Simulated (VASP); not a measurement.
Input of a VASP 6.6.1 run:

Contents of INCAR:

```
SYSTEM = AlAs
ALGO     = Normal         ! electronic algorithm
DIPOL    = 0.5 0.5 0.372
EDIFF    = 1E-6           ! SCF threshold, eV
ENCUT    = 400            ! plane-wave cutoff, eV
GGA      = PE             ! functional
GGA_COMPAT= .FALSE.      
IDIPOL   = 3            
ISIF     = 2              ! what is computed and relaxed
ISMEAR   = 0              ! smearing method
IVDW     = 12             ! dispersion correction
LASPH    = .TRUE.         ! aspherical terms in the spheres
LCHARG   = .FALSE.        ! write CHGCAR
LDIPOL   = .TRUE.       
LREAL    = .FALSE.        ! projectors in reciprocal space
LWAVE    = .FALSE.        ! write WAVECAR
NBANDS   = 16             ! bands
NELM     = 120            ! most SCF steps
NELMDL   = -8           
PREC     = Accurate       ! precision mode
SIGMA    = 0.05           ! smearing width, eV
```

Contents of KPOINTS:

```
k-points
0
G
  9 9 1
  0 0 0
```

POSCAR

```
AlAs
1.0
    4.0381638309      0.0000000000      0.0000000000
   -2.0190819154      3.4971524622      0.0000000000
    0.0000000000      0.0000000000     18.4172773539
Al As
2 2
Direct
    0.3333333333      0.6666666667      0.2692384212
    0.7777777778      0.5555555556      0.4988401476
    0.6666666667      0.3333333333      0.2443357894
    0.4444444444      0.8888888889      0.4739375158
```

Potentials or basis: VASP PAW PBE potentials, release 64 (Al, As).

Command:

```sh
$ cat potpaw_PBE.64/Al/POTCAR potpaw_PBE.64/As/POTCAR > POTCAR
$ mpirun -np 1 vasp_std > vasp.out
```

Task: Predict the largest force.

Result: 0.186 eV/Å.

Task: What does it give for the band gap on the k mesh?

Result: 0.91 eV (least direct gap 1.18 eV).

Task: What does it give for the dispersion energy per atom?

Result: -0.178 eV.

Forces in eV/Å, atoms in the order of the input:
```
Al   0.000  0.013  0.185
Al   0.000  0.009 -0.071
As   0.000  0.056  0.004
As   0.000 -0.079 -0.118
```

Caveat: the cell differs from its parent crystal (layers slid over each other).

Run time: the PBE+D3(BJ) single point behind this (4 atoms in its input) needed 88 s on one MPI rank of Intel Xeon 8481C. The host was shared with other jobs, which can slow a run.
